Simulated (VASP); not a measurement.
# Fe (Im-3m) in VASP: single point with PBE

Aim: the single point of Fe with PBE.

Program: VASP 6.6.1. These are calculated values, not measurements. Logs are shortened: lines on timing, memory, paths and dates and some standing lists are left out, and cuts for length are marked.

## (1) The cell of the first run

The structure is cubic, space group Im-3m (No. 229). The conventional cell has a = 2.872 Å, b = 2.872 Å, c = 2.872 Å, α = 90.00°, β = 90.00°, γ = 90.00°. Fe (site symmetry m-3m) has 14 Fe at 2.49 to 2.87 Å within 3.3 Å.

## (2) Single point, PBE, non-collinear spin, typed start

File INCAR:

```
SYSTEM = Fe
  PREC = Accurate
  ENCUT = 540
  EDIFF = 1E-6
  ISMEAR = 0
  SIGMA = 0.1
  LREAL = .FALSE.
  LASPH = .TRUE.
  NELM = 300
  ALGO = All
  ISIF = 2
  LWAVE = .FALSE.
  LCHARG = .TRUE.
  LNONCOLLINEAR = .TRUE.
  MAGMOM = 1.979 1.255 -0.52 -0.618 -0.897 -2.138 -0.461 -1.878 1.422 2.001 1.025 0.84 0.619 -1.474 1.79 -1.235 0.009 -2.058
  LORBIT = 11
  LMAXMIX = 4
  GGA = PE
  LVHAR = .TRUE.
  NBANDS = 64
  GGA_COMPAT = .FALSE.
  ISEARCH = 1
  KPAR = 4
```

File KPOINTS:

```
Automatic mesh
0
G
  4 4 2
  0 0 0
```

File POSCAR:

```
Fe
1.0
    2.8717320000      0.0000000000      0.0000000000
    0.0000000000      2.8717320000      0.0000000000
    0.0000000000      0.0000000000      8.6151960000
Fe
6
Direct
    0.0000000000      0.0000000000      0.0000000000
    0.5000000000      0.5000000000      0.1666666670
    0.0000000000      0.0000000000      0.3333333330
    0.5000000000      0.5000000000      0.5000000000
    0.0000000000      0.0000000000      0.6666666670
    0.5000000000      0.5000000000      0.8333333330
```

Potentials or basis: VASP PAW PBE potentials, release 64 (Fe).

The run is started by

```
$ cat potpaw_PBE.64/Fe/POTCAR > POTCAR
$ mpirun -np 4 vasp_ncl > vasp.out
```

OUTCAR:

```text
SYSTEM = Fe
   PREC = Accurate
   ENCUT = 540
   EDIFF = 1E-6
   ISMEAR = 0
   LREAL = .FALSE.
   LASPH = .TRUE.
   NELM = 300
   ISIF = 2
   LNONCOLLINEAR = .TRUE.
   LORBIT = 11
   GGA = PE

 ion  position               nearest neighbor table
   1  0.000  0.000  0.000-   2 2.49   6 2.49   2 2.49   6 2.49   2 2.49   6 2.49   2 2.49   6 2.49
                             5 2.87   3 2.87
   2  0.500  0.500  0.167-   3 2.49   3 2.49   3 2.49   3 2.49   1 2.49   1 2.49   1 2.49   1 2.49
                             4 2.87   6 2.87
   3  0.000  0.000  0.333-   2 2.49   2 2.49   2 2.49   2 2.49   4 2.49   4 2.49   4 2.49   4 2.49
                             1 2.87   5 2.87
   4  0.500  0.500  0.500-   3 2.49   5 2.49   3 2.49   5 2.49   3 2.49   5 2.49   3 2.49   5 2.49
                             2 2.87   6 2.87
   5  0.000  0.000  0.667-   6 2.49   6 2.49   6 2.49   6 2.49   4 2.49   4 2.49   4 2.49   4 2.49
                             1 2.87   3 2.87
   6  0.500  0.500  0.833-   5 2.49   5 2.49   5 2.49   5 2.49   1 2.49   1 2.49   1 2.49   1 2.49
                             4 2.87   2 2.87

  LATTYP: Found a simple tetragonal cell.
 ALAT       =     2.8717320000
 C/A-ratio  =     3.0000000000

  Lattice vectors:

 A1 = (   2.8717320000,   0.0000000000,   0.0000000000)
 A2 = (   0.0000000000,   2.8717320000,   0.0000000000)
 A3 = (   0.0000000000,   0.0000000000,   8.6151960000)

Analysis of symmetry for initial positions (statically):
=====================================================================
 Subroutine PRICEL returns following result:

  LATTYP: Found a body centered cubic cell.
 ALAT       =     2.8717319962

  Lattice vectors:

 A1 = (   1.4358660000,   1.4358660000,  -1.4358659943)
 A2 = (  -1.4358660000,   1.4358660000,   1.4358659943)
 A3 = (   1.4358660000,  -1.4358660000,   1.4358660029)

   6 primitive cells build up your supercell.

 Routine SETGRP: Setting up the symmetry group for a
 simple tetragonal supercell.

 Subroutine GETGRP returns: Found 16 space group operations
 (whereof 16 operations were pure point group operations)
 out of a pool of 16 trial point group operations.

The static configuration has the point symmetry D_4h.

Analysis of symmetry for dynamics (positions and initial velocities):
=====================================================================
 Subroutine PRICEL returns following result:

  LATTYP: Found a body centered cubic cell.
 ALAT       =     2.8717319962

  Lattice vectors:

 A1 = (   1.4358660000,   1.4358660000,  -1.4358659943)
 A2 = (  -1.4358660000,   1.4358660000,   1.4358659943)
 A3 = (   1.4358660000,  -1.4358660000,   1.4358660029)

   6 primitive cells build up your supercell.

 Routine SETGRP: Setting up the symmetry group for a
 simple tetragonal supercell.

 Subroutine GETGRP returns: Found 16 space group operations
 (whereof 16 operations were pure point group operations)
 out of a pool of 16 trial point group operations.

The dynamic configuration has the point symmetry D_4h.

Analysis of structural, dynamic, and magnetic symmetry:
=====================================================================
 Subroutine PRICEL returns:
 Original cell was already a primitive cell.

 Routine SETGRP: Setting up the symmetry group for a
 simple tetragonal supercell.

 Subroutine GETGRP returns: Found  1 space group operations
 (whereof  1 operations were pure point group operations)
 out of a pool of 16 trial point group operations.

The overall configuration has the point symmetry C_1 .

 Subroutine INISYM returns: Found  1 space group operations
 (whereof  1 operations are pure point group operations),
 and found     1 'primitive' translations

----------------------------------------------------------------------------------------

                                     Primitive cell

  volume of cell :      71.0482
[... 86 lines left out ...]
   NGXF,Y,Z  is equivalent  to a cutoff of  27.79, 27.79, 27.02 a.u.
 SYSTEM =  Fe
   PREC   = accura    normal or accurate (medium, high low for compatibility)
   ISTART =      0    job   : 0-new  1-cont  2-samecut
   ICHARG =      2    charge: 1-file 2-atom 10-const
   ISPIN  =      1    spin polarized calculation?
   LNONCOLLINEAR =      T non collinear calculations
   LSORBIT =      F    spin-orbit coupling
   LASPH  =      T    aspherical Exc in radial PAW
   ENCUT  =  540.0 eV  39.69 Ry    6.30 a.u.   5.44  5.44 16.32*2*pi/ulx,y,z
   NELM   =    300;   NELMIN=  2; NELMDL= -5     # of ELM steps
   EDIFF  = 0.1E-05   stopping-criterion for ELM
   LREAL  =      F    real-space projection
   EDIFFG = 0.1E-04   stopping-criterion for IOM
   NSW    =      0    number of steps for IOM
   IBRION =     -1    ionic relax: 0-MD 1-quasi-New 2-CG
   NFREE  =      0    steps in history (QN), initial steepest desc. (CG)
   ISIF   =      2    stress and relaxation
   ISYM   =      2    0-nonsym 1-usesym 2-fastsym
   POTIM  = 0.5000    time-step for ionic-motion
   TEBEG  =    0.0;   TEEND  =   0.0 temperature during run
   PSTRESS=    0.0 pullay stress
   NELECT =      48.0000    total number of electrons
   NUPDOWN=      -1.0000    fix difference up-down
   EMIN   =  10.00;   EMAX   =-10.00  energy-range for DOS
   EFERMI =   0.00;   METHOD = LEGACY
   ISMEAR =     0;   SIGMA  =   0.10  broadening in eV -4-tet -1-fermi 0-gaus
   EFERMI_NEDOS =   21; number of points for ismear=-14 and -15
   IALGO  =     58    algorithm
   IMIX   =      4    mixing-type and parameters
     AMIX     =   0.40;   BMIX     =  1.00
     AMIX_MAG =   1.60;   BMIX_MAG =  1.00
  volume/ion in A,a.u.               =      11.84        79.91
  Fermi-wavevector in a.u.,A,eV,Ry     =   1.436495  2.714583 28.075882  2.063519
  Thomas-Fermi vector in A             =   2.555677
   LORBIT       =     11    0 simple, 1 ext, 2 COOP (PROOUT), +10 PAW based schemes
   GGA     = PE    functional components
   LHFCALC =     F    Hartree Fock is set to
   AEXX    =    0.0000 exact exchange contribution
   IVDW    =     0    specifies the selected vdW correction
   LEPSILON=     F    determine dielectric tensor
   LRPA    =     F    only Hartree local field effects (RPA)
 Gauss-broadening in eV      SIGMA  =   0.10
  energy-cutoff  :      540.00
  volume of cell :       71.05
 maximum number of plane-waves:      4114
 NGX is ok and might be reduce to    24

 number of electron      47.9999979 magnetization       5.7418566     -9.8817973     -4.2330739

 number of electron      47.9999979 magnetization       5.9213045    -10.4609544     -4.4396783

 Free energy of the ion-electron system (eV)
  ---------------------------------------------------
  ext. energy  EPLUGINS =         0.00000000
  ---------------------------------------------------
  free energy    TOTEN  =       -49.27045442 eV

  energy without entropy =      -49.23381158  energy(sigma->0) =      -49.25213300

 E-fermi :   5.5766     XC(G=0): -12.8762

 val. band max:        5.5762152057   @ k =   0.0000   0.5000   0.0000
 cond. band min:       5.5765841998   @ k =   0.5000   0.0000   0.0000
 fundamental gap:      0.0003689941
 Fermi energy:         5.5766382800

 k-point     1 :       0.0000    0.0000    0.0000
  band No.  band energies     occupation
      1      -2.7573      1.00000
      2      -2.6498      1.00000
      3      -0.7164      1.00000
      4      -0.7139      1.00000
      5      -0.5586      1.00000
      6      -0.5553      1.00000
[... 1501 lines left out ...]
     59       7.1198      0.00000
     60       7.1209      0.00000

 [... further k-points ...]

 [bands above 60 left out]

------------------------ aborting loop because EDIFF is reached ----------------------------------------

  FORCE on cell =-STRESS in cart. coord.  units (eV):
  Direction    XX          YY          ZZ          XY          YZ          ZX
  --------------------------------------------------------------------------------------
  -------------------------------------------------------------------------------------
  Total       -4.1279837     -4.1299113     -4.0605810      0.0004527      0.0014555      0.0049277
  in kB      -93.0884029    -93.1318709    -91.5684321      0.0102083      0.0328220      0.1111221
  external PRESSURE =     -92.5962353 kB  Pullay stress =       0.0000000 kB

 VOLUME and BASIS-vectors are now :
 -----------------------------------------------------------------------------
  energy-cutoff  :      540.00
  volume of cell :       71.05
      direct lattice vectors                 reciprocal lattice vectors
     2.871732000  0.000000000  0.000000000     0.348221909  0.000000000  0.000000000
     0.000000000  2.871732000  0.000000000     0.000000000  0.348221909  0.000000000
     0.000000000  0.000000000  8.615196000     0.000000000  0.000000000  0.116073970

 POSITION                                       TOTAL-FORCE (eV/Angst)
 -----------------------------------------------------------------------------------
      0.00000      0.00000      0.00000        -0.000743      0.000645     -0.001199
      1.43587      1.43587      1.43587         0.000155      0.000648     -0.002587
      0.00000      0.00000      2.87173        -0.002661     -0.002277      0.000879
      1.43587      1.43587      4.30760         0.000024      0.000710      0.004490
      0.00000      0.00000      5.74346         0.002913      0.000213      0.005005
      1.43587      1.43587      7.17933         0.000312      0.000062     -0.006588
 -----------------------------------------------------------------------------------
    total drift:                               -0.003237     -0.007585      0.002543

  FREE ENERGIE OF THE ION-ELECTRON SYSTEM (eV)
  ---------------------------------------------------
  free  energy   TOTEN  =       -49.2704544214 eV

  energy  without entropy=      -49.2338120427  energy(sigma->0) =      -49.25213323

 total charge

# of ion       s       p       d       tot
------------------------------------------
    1        0.465   0.489   6.237   7.191
    2        0.465   0.489   6.238   7.192
    3        0.465   0.489   6.237   7.192
    4        0.465   0.489   6.237   7.192
    5        0.465   0.489   6.238   7.192
    6        0.465   0.489   6.238   7.192
--------------------------------------------------
tot          2.790   2.935  37.425  43.150

 magnetization (x)

# of ion       s       p       d       tot
------------------------------------------
    1       -0.009  -0.030   1.035   0.997
    2       -0.009  -0.030   1.035   0.996
    3       -0.009  -0.030   1.035   0.997
    4       -0.009  -0.030   1.033   0.995
    5       -0.009  -0.030   1.025   0.987
    6       -0.009  -0.030   1.027   0.988
--------------------------------------------------
tot         -0.052  -0.178   6.190   5.960

 magnetization (y)

# of ion       s       p       d       tot
------------------------------------------
    1        0.015   0.052  -1.826  -1.758
    2        0.015   0.052  -1.821  -1.754
    3        0.015   0.052  -1.821  -1.753
    4        0.015   0.052  -1.820  -1.753
    5        0.016   0.053  -1.822  -1.754
    6        0.016   0.053  -1.825  -1.757
--------------------------------------------------
tot          0.093   0.315 -10.936 -10.528

 magnetization (z)

# of ion       s       p       d       tot
------------------------------------------
    1        0.006   0.022  -0.767  -0.739
    2        0.007   0.022  -0.769  -0.741
    3        0.007   0.022  -0.777  -0.749
    4        0.007   0.022  -0.781  -0.752
    5        0.007   0.022  -0.777  -0.748
    6        0.007   0.022  -0.769  -0.740
--------------------------------------------------
tot          0.039   0.134  -4.641  -4.468
```

Wall time 26 min (4 MPI ranks of Intel Xeon Platinum 8375C at 2.90GHz (Ice Lake), shared host); peak memory 0.72 GiB.

What came out:

```
Free energy                                           : -49.2705 eV
Pressure                                              : -9.3 GPa
Band gap on the k mesh                                : zero (bands 48 and 49 overlap by 0.72 eV)
Net moment                                            : 12.81 μB per cell
Valence electrons inside the program's atomic spheres : Fe 7.19
```

Levels at points of the mesh, in eV from the Fermi level:
| k point | band 46 | band 47 | band 48 | band 49 | band 50 | band 51 |
| --- | --- | --- | --- | --- | --- | --- |
| (0.00, 0.00, 0.00) | -0.38 | -0.04 | -0.02 | -0.02 | 0.18 | 0.19 |
| (0.50, 0.00, 0.00) | -0.06 | 0.00 | 0.00 | 0.00 | 0.00 | 0.04 |
| (0.00, 0.50, 0.00) | -0.06 | 0.00 | 0.00 | 0.00 | 0.00 | 0.04 |
| (0.50, 0.50, 0.00) | 0.23 | 0.39 | 0.39 | 0.43 | 0.43 | 1.38 |
| (0.00, 0.00, 0.50) | -0.27 | -0.20 | -0.20 | -0.06 | -0.06 | -0.06 |
| (0.50, 0.00, 0.50) | 0.20 | 0.20 | 0.20 | 0.22 | 0.22 | 0.39 |
| (0.00, 0.50, 0.50) | 0.20 | 0.20 | 0.20 | 0.22 | 0.22 | 0.39 |
| (0.50, 0.50, 0.50) | -0.43 | -0.43 | -0.42 | 1.48 | 1.48 | 1.48 |

Moments on the atoms (μB; x, y, z):
```
Fe   1.00 -1.76 -0.74
Fe   1.00 -1.75 -0.74
Fe   1.00 -1.75 -0.75
Fe   0.99 -1.75 -0.75
Fe   0.99 -1.75 -0.75
Fe   0.99 -1.76 -0.74
```

Caveat: the k points lie up to 0.55 Å⁻¹ apart, too coarse for converged energies and pressures of a metal.
